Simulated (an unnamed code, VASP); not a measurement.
**Zn2CdSe3 in VASP and in the unnamed code**

File INCAR:

```
SYSTEM = Zn2CdSe3
ALGO = Normal
EDIFF = 1E-6
EDIFFG = -0.04
ENCUT = 600
GGA = PE
IBRION = 2
ISIF = 3
ISMEAR = 0
LASPH = .True.
LCHARG = .False.
LREAL = .False.
LWAVE = .False.
NELM = 100
NSW = 90
PREC = Accurate
SIGMA = 0.1
```

The input KPOINTS:

```
k-points
0
Gamma
  6 6 6
  0 0 0
```

Contents of POSCAR:

```
Zn2CdSe3
1.0
   -2.0113301300      2.0113301300      8.5333510600
    2.0113301300     -2.0113301300      8.5333510600
    2.0113301300      2.0113301300     -8.5333510600
Zn Cd Se
2 1 3
Direct
    0.8333333300      0.8333333300      0.0000000000
    0.1666666700      0.1666666700      0.0000000000
    0.5000000000      0.5000000000      0.0000000000
    0.4166666700      0.9166666700      0.5000000000
    0.0833333300      0.5833333300      0.5000000000
    0.7500000000      0.2500000000      0.5000000000
```

Input for the unnamed code:

```yaml
crystal:
  lattice:
    - [-2.01133013, 2.01133013, 8.53335106]
    - [2.01133013, -2.01133013, 8.53335106]
    - [2.01133013, 2.01133013, -8.53335106]
  atoms:
    - { symbol: Zn, position: [0.83333333, 0.83333333, 0.0] }
    - { symbol: Zn, position: [0.16666667, 0.16666667, 0.0] }
    - { symbol: Cd, position: [0.5, 0.5, 0.0] }
    - { symbol: Se, position: [0.41666667, 0.91666667, 0.5] }
    - { symbol: Se, position: [0.08333333, 0.58333333, 0.5] }
    - { symbol: Se, position: [0.75, 0.25, 0.5] }
basis:
  ecutwfc: 420
kpoints:
  mp_grid: { grid: [6, 6, 6] }
hamiltonian:
  xc: pbe
scf:
  occupations: { method: gaussian, width: 0.1 }
  lower_state_search: "off"
output:
  forces: true
  stress: true
  eigenvalues: true
relax:
  adjacent_minimum: "off"
  f_tol: 0.04
  max_steps: 70
  cell: { stress_tol: 0.4 }
```

Alike in both runs: task relaxation of cell and atoms; functional PBE; k mesh 6 × 6 × 6; occupations gaussian, width 0.1 eV; no spin polarisation.

|  | VASP | unnamed code |
| --- | --- | --- |
| version | VASP 6.6.1 | unnamed code |
| potentials or method | VASP PAW PBE potentials, release 64 (Zn, Cd, Se) | scalar-relativistic, plane waves, PAW |
| plane-wave cutoff (eV) | 600 | 420 |
| valence electrons in the cell | 54 | 92 |

The unnamed code gave:

```
gap on the k mesh at the Fermi level, each at its own relaxed structure (eV)  : 0.83
relaxed volume (Å³/atom)                                                      : 25.48
relaxed length of the cell vector where the two differ most in proportion (Å) : 9.332
```

Problem. Which values does VASP return?

Solution. gap on the k mesh at the Fermi level, each at its own relaxed structure (eV): 0.82; relaxed volume (Å³/atom): 25.52; relaxed length of the cell vector where the two differ most in proportion (Å): 9.359.

VASP's potentials hold 54 valence electrons a cell and the unnamed code's 92, so a difference there can come from the potentials and not from the codes.

How long it took:

|  | VASP | unnamed code |
| --- | --- | --- |
| wall time | not given | 199 s |
| run on | 1 core | 1 thread |
| processor | Intel Xeon 6975P-C (Granite Rapids) | Intel Xeon at 2.5 GHz (Skylake/Cascade Lake) |
| launch command | `mpirun -np 1 vasp_std > vasp.out` | `dft run input.yaml --threads 1 --pin off --max-ram 2560MiB --backend cpu --events-out ev --progress --plain --runs-dir out` |

Each run was timed once on a host shared with other jobs, which can slow it. The unnamed code's time covers its whole relaxation, of 4 steps. The unnamed code was a development build. These times show the scale of the cost.
